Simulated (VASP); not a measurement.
# ThSb3 (Pm-3m) in VASP: single point with PBEsol

Aim: the single point of ThSb3 with PBEsol.

All numbers are computed with VASP 6.6.1; they aren't measurements. Logs are shortened: lines on timing, memory, paths and dates and some standing lists are left out, and cuts for length are marked.

**1. The cell of the first run**

The structure is cubic, space group Pm-3m (No. 221). Conventional cell: a = 4.715 Å, b = 4.715 Å, c = 4.715 Å, α = 90.00°, β = 90.00°, γ = 90.00°. Th (site symmetry m-3m) has 12 Sb at 3.33 Å within 4.4 Å. Within 4.4 Å of Sb (site symmetry 4/mmm) lie 4 Th at 3.33 Å and 8 Sb at 3.33 Å.

**2. Single point, PBEsol**

File POSCAR:

```
ThSb3
1.0
    4.7148909326      0.0000000000      0.0000000000
    0.0000000000      4.7148909326      0.0000000000
    0.0000000000      0.0000000000      4.7148909326
Th Sb
1 3
Direct
    0.0000000000      0.0000000000      0.0000000000
    0.0000000000      0.5000000000      0.5000000000
    0.5000000000      0.5000000000      0.0000000000
    0.5000000000      0.0000000000      0.5000000000
```

File INCAR.step1:

```
SYSTEM = ThSb3
ALGO = Fast
EDIFF = 1E-6
ENCUT = 520
GGA = PS
ISIF = 2
ISMEAR = 0
LASPH = .True.
LCHARG = .True.
LMAXMIX = 6
LREAL = .False.
LWAVE = .False.
NBANDS = 22
NELM = 100
PREC = Accurate
SIGMA = 0.05
```

File KPOINTS.step1:

```
k-points
0
Gamma
  8 8 8
  0 0 0
```

File INCAR.step2:

```
SYSTEM = ThSb3
ALGO = Fast
EDIFF = 1E-6
ENCUT = 520
GGA = PS
ICHARG = 11
ISIF = 2
ISMEAR = -5
LASPH = .True.
LCHARG = .False.
LMAXMIX = 6
LORBIT = 10
LREAL = .False.
LWAVE = .False.
NBANDS = 22
NEDOS = 1001
NELM = 100
PREC = Accurate
SIGMA = 0.05
```

File KPOINTS.step2:

```
k-points
0
Gamma
  12 12 12
  0 0 0
```

Potentials or basis: VASP PAW PBE potentials, release 64 (Th, Sb).

The run is started by

```
$ cat potpaw_PBE.64/Th/POTCAR potpaw_PBE.64/Sb/POTCAR > POTCAR
$ cp INCAR.step1 INCAR
$ cp KPOINTS.step1 KPOINTS
$ mpirun -np 1 vasp_std > vasp.out
$ cp INCAR.step2 INCAR
$ cp KPOINTS.step2 KPOINTS
$ mpirun -np 1 vasp_std > vasp.out
```

OUTCAR:

```text
SYSTEM = ThSb3
   EDIFF = 1E-6
   ENCUT = 520
   GGA = PS
   ICHARG = 11
   ISIF = 2
   ISMEAR = -5
   LASPH = .True.
   LORBIT = 10
   LREAL = .False.
   NELM = 100
   PREC = Accurate

 ion  position               nearest neighbor table
   1  0.000  0.000  0.000-   2 3.33   3 3.33   4 3.33   2 3.33   4 3.33   2 3.33   3 3.33   2 3.33
                             3 3.33   4 3.33   4 3.33   3 3.33
   2  0.000  0.500  0.500-   1 3.33   3 3.33   4 3.33   1 3.33   3 3.33   1 3.33   4 3.33   1 3.33
                             3 3.33   4 3.33   3 3.33   4 3.33
   3  0.500  0.500  0.000-   1 3.33   2 3.33   4 3.33   2 3.33   4 3.33   1 3.33   4 3.33   4 3.33
                             1 3.33   2 3.33   2 3.33   1 3.33
   4  0.500  0.000  0.500-   1 3.33   2 3.33   3 3.33   1 3.33   3 3.33   2 3.33   3 3.33   3 3.33
                             1 3.33   2 3.33   1 3.33   2 3.33

  LATTYP: Found a simple cubic cell.
 ALAT       =     4.7148909326

  Lattice vectors:

 A1 = (   4.7148909326,   0.0000000000,   0.0000000000)
 A2 = (   0.0000000000,   4.7148909326,   0.0000000000)
 A3 = (   0.0000000000,   0.0000000000,   4.7148909326)

Analysis of symmetry for initial positions (statically):
=====================================================================
 Subroutine PRICEL returns:
 Original cell was already a primitive cell.

 Routine SETGRP: Setting up the symmetry group for a
 simple cubic supercell.

 Subroutine GETGRP returns: Found 48 space group operations
 (whereof 48 operations were pure point group operations)
 out of a pool of 48 trial point group operations.

The static configuration has the point symmetry O_h .

Analysis of symmetry for dynamics (positions and initial velocities):
=====================================================================
 Subroutine PRICEL returns:
 Original cell was already a primitive cell.

 Routine SETGRP: Setting up the symmetry group for a
 simple cubic supercell.

 Subroutine GETGRP returns: Found 48 space group operations
 (whereof 48 operations were pure point group operations)
 out of a pool of 48 trial point group operations.

The dynamic configuration has the point symmetry O_h .

 Subroutine INISYM returns: Found 48 space group operations
 (whereof 48 operations are pure point group operations),
 and found     1 'primitive' translations

----------------------------------------------------------------------------------------

                                     Primitive cell

  volume of cell :     104.8130

  direct lattice vectors                    reciprocal lattice vectors
     4.714890933  0.000000000  0.000000000     0.212093984  0.000000000  0.000000000
     0.000000000  4.714890933  0.000000000     0.000000000  0.212093984  0.000000000
     0.000000000  0.000000000  4.714890933     0.000000000  0.000000000  0.212093984

  length of vectors
     4.714890933  4.714890933  4.714890933     0.212093984  0.212093984  0.212093984

  position of ions in fractional coordinates (direct lattice)
     0.000000000  0.000000000  0.000000000
     0.000000000  0.500000000  0.500000000
     0.500000000  0.500000000  0.000000000
     0.500000000  0.000000000  0.500000000

  ion indices of the primitive-cell ions
   primitive index   ion index
                 1           1
                 2           2
                 3           3
                 4           4

----------------------------------------------------------------------------------------

 KPOINTS: k-points

Automatic generation of k-mesh.
 Grid dimensions read from file:
 generate k-points for:   12   12   12

 Generating k-lattice:

  Cartesian coordinates                     Fractional coordinates (reciprocal lattice)
     0.017674499  0.000000000  0.000000000     0.083333333  0.000000000  0.000000000
     0.000000000  0.017674499  0.000000000     0.000000000  0.083333333  0.000000000
     0.000000000  0.000000000  0.017674499     0.000000000  0.000000000  0.083333333

  Length of vectors
     0.017674499  0.017674499  0.017674499

  Shift w.r.t. Gamma in fractional coordinates (k-lattice)
     0.000000000  0.000000000  0.000000000

 TETIRR: Found    854 inequivalent tetrahedra from    10368

 Subroutine IBZKPT returns following result:
 ===========================================

 Found     84 irreducible k-points:

 Following reciprocal coordinates:
            Coordinates               Weight
  0.000000  0.000000  0.000000      1.000000
  0.083333  0.000000  0.000000      6.000000
  0.166667  0.000000  0.000000      6.000000
  0.250000  0.000000  0.000000      6.000000
  0.333333  0.000000  0.000000      6.000000
  0.416667  0.000000  0.000000      6.000000
[... 16 lines left out ...]
  0.333333  0.333333  0.000000     12.000000
  0.416667  0.333333  0.000000     24.000000
 [... further k-points ...]
   k-points           NKPTS =     84   k-points in BZ     NKDIM =     84   number of bands    NBANDS=     22
   number of dos      NEDOS =   1001   number of ions     NIONS =      4
   total plane-waves  NPLWV =  46656
   dimension x,y,z NGX =    36 NGY =   36 NGZ =   36
   dimension x,y,z NGXF=    72 NGYF=   72 NGZF=   72
   ions per type =               1   3
   NGX,Y,Z   is equivalent  to a cutoff of  12.69, 12.69, 12.69 a.u.
   NGXF,Y,Z  is equivalent  to a cutoff of  25.39, 25.39, 25.39 a.u.
 SYSTEM =  ThSb3
   PREC   = accura    normal or accurate (medium, high low for compatibility)
   ISTART =      0    job   : 0-new  1-cont  2-samecut
   ICHARG =     11    charge: 1-file 2-atom 10-const
   ISPIN  =      1    spin polarized calculation?
   LNONCOLLINEAR =      F non collinear calculations
   LSORBIT =      F    spin-orbit coupling
   LASPH  =      T    aspherical Exc in radial PAW
   ENCUT  =  520.0 eV  38.22 Ry    6.18 a.u.   8.77  8.77  8.77*2*pi/ulx,y,z
   NELM   =    100;   NELMIN=  2; NELMDL=  0     # of ELM steps
   EDIFF  = 0.1E-05   stopping-criterion for ELM
   LREAL  =      F    real-space projection
   EDIFFG = 0.1E-04   stopping-criterion for IOM
   NSW    =      0    number of steps for IOM
   IBRION =     -1    ionic relax: 0-MD 1-quasi-New 2-CG
   NFREE  =      0    steps in history (QN), initial steepest desc. (CG)
   ISIF   =      2    stress and relaxation
   ISYM   =      2    0-nonsym 1-usesym 2-fastsym
   POTIM  = 0.5000    time-step for ionic-motion
   TEBEG  =    0.0;   TEEND  =   0.0 temperature during run
   PSTRESS=    0.0 pullay stress
   NELECT =      27.0000    total number of electrons
   NUPDOWN=      -1.0000    fix difference up-down
   EMIN   =  10.00;   EMAX   =-10.00  energy-range for DOS
   EFERMI =   0.00;   METHOD = LEGACY
   ISMEAR =    -5;   SIGMA  =   0.05  broadening in eV -4-tet -1-fermi 0-gaus
   EFERMI_NEDOS =   21; number of points for ismear=-14 and -15
   IALGO  =     68    algorithm
   IMIX   =      4    mixing-type and parameters
     AMIX     =   0.40;   BMIX     =  1.00
     AMIX_MAG =   1.60;   BMIX_MAG =  1.00
  volume/ion in A,a.u.               =      26.20       176.83
  Fermi-wavevector in a.u.,A,eV,Ry     =   1.041656  1.968445 14.762972  1.085048
  Thomas-Fermi vector in A             =   2.176287
   LORBIT       =     10    0 simple, 1 ext, 2 COOP (PROOUT), +10 PAW based schemes
   GGA     = PS    functional components
   LHFCALC =     F    Hartree Fock is set to
   AEXX    =    0.0000 exact exchange contribution
   IVDW    =     0    specifies the selected vdW correction
   LEPSILON=     F    determine dielectric tensor
   LRPA    =     F    only Hartree local field effects (RPA)
 non-spin polarized calculation
 RMM-DIIS sequential band-by-band and
 Fermi weights with tetrahedron method with Bloechl corrections
  energy-cutoff  :      520.00
  volume of cell :      104.81
 maximum number of plane-waves:      2872
 NGX is ok and might be reduce to    36

 number of electron      26.9999999 magnetization

 Free energy of the ion-electron system (eV)
  ---------------------------------------------------
  ext. energy  EPLUGINS =         0.00000000
  ---------------------------------------------------
  free energy    TOTEN  =       -23.90310903 eV

  energy without entropy =      -23.90310903  energy(sigma->0) =      -23.90310903

 E-fermi :   9.3599     XC(G=0): -10.8282

 val. band max:        9.3953408401   @ k =   0.5000   0.2500   0.1667
 cond. band min:       9.2770788640   @ k =   0.5000   0.5000   0.1667
 fundamental gap:     -0.1182619761
 Fermi energy:         9.3599482154

 k-point     1 :       0.0000    0.0000    0.0000
  band No.  band energies     occupation
      1     -30.6900      2.00000
      2      -8.7200      2.00000
      3      -8.7200      2.00000
      4      -8.7200      2.00000
      5      -3.2456      2.00000
      6       1.3554      2.00000
[... 14 lines left out ...]
     21      11.5524      0.00000
     22      11.5524      0.00000

 k-point     2 :       0.0833    0.0000    0.0000
  band No.  band energies     occupation
      1     -30.6899      2.00000
      2      -8.7372      2.00000
      3      -8.7178      2.00000
      4      -8.7178      2.00000
      5      -3.1819      2.00000
      6       1.2308      2.00000
[... 14 lines left out ...]
     21      11.5422      0.00000
     22      11.5431      0.00000
[... 523 lines left out ...]
     21      11.5866      0.00000
     22      11.7478      0.00000

 k-point    24 :       0.4167    0.3333    0.0000
  band No.  band energies     occupation
      1     -30.6861      2.00000
      2      -8.8964      2.00000
      3      -8.8468      2.00000
      4      -8.6670      2.00000
      5      -1.3650      2.00000
      6      -0.1647      2.00000
[... 14 lines left out ...]
     21      11.6107      0.00000
     22      11.6787      0.00000

 [... further k-points ...]

------------------------ aborting loop because EDIFF is reached ----------------------------------------

  FORCE on cell =-STRESS in cart. coord.  units (eV):
  Direction    XX          YY          ZZ          XY          YZ          ZX
  --------------------------------------------------------------------------------------
  -------------------------------------------------------------------------------------
  Total        0.1262326      0.1262326      0.1262326     -0.0000000     -0.0000000     -0.0000000
  in kB        1.9296001      1.9296001      1.9296001     -0.0000000     -0.0000000     -0.0000000
  external PRESSURE =       1.9296001 kB  Pullay stress =       0.0000000 kB

 VOLUME and BASIS-vectors are now :
 -----------------------------------------------------------------------------
  energy-cutoff  :      520.00
  volume of cell :      104.81
      direct lattice vectors                 reciprocal lattice vectors
     4.714890933  0.000000000  0.000000000     0.212093984  0.000000000  0.000000000
     0.000000000  4.714890933  0.000000000     0.000000000  0.212093984  0.000000000
     0.000000000  0.000000000  4.714890933     0.000000000  0.000000000  0.212093984

 POSITION                                       TOTAL-FORCE (eV/Angst)
 -----------------------------------------------------------------------------------
      0.00000      0.00000      0.00000         0.000000      0.000000      0.000000
      0.00000      2.35745      2.35745         0.000000      0.000000      0.000000
      2.35745      2.35745      0.00000         0.000000      0.000000      0.000000
      2.35745      0.00000      2.35745         0.000000      0.000000      0.000000
 -----------------------------------------------------------------------------------
    total drift:                                0.000000     -0.000000      0.000000

  FREE ENERGIE OF THE ION-ELECTRON SYSTEM (eV)
  ---------------------------------------------------
  free  energy   TOTEN  =       -23.9031090295 eV

  energy  without entropy=      -23.9031090295  energy(sigma->0) =      -23.90310903

 total charge

# of ion       s       p       d       f       tot
--------------------------------------------------
    1        2.098   5.756   0.960   0.537   9.350
    2        1.199   1.208   0.040   0.000   2.446
    3        1.199   1.208   0.040   0.000   2.446
    4        1.199   1.208   0.040   0.000   2.446
--------------------------------------------------
tot          5.694   9.379   1.079   0.537  16.689
```

Wall time 3.4 min (1 thread of AMD EPYC 9R14 (Zen 4), shared host); peak memory 0.31 GiB.

What came out:

- Valence electrons inside the program's atomic spheres: Th 9.35; Sb 2.45

Caveat: the PAW data sets were made with another functional, which shifts forces and pressure a little; spin-orbit coupling is left out, which moves the levels of the heavy elements; an odd number of electrons without spin polarisation forces a metal; a magnetic or distorted state may lie lower.
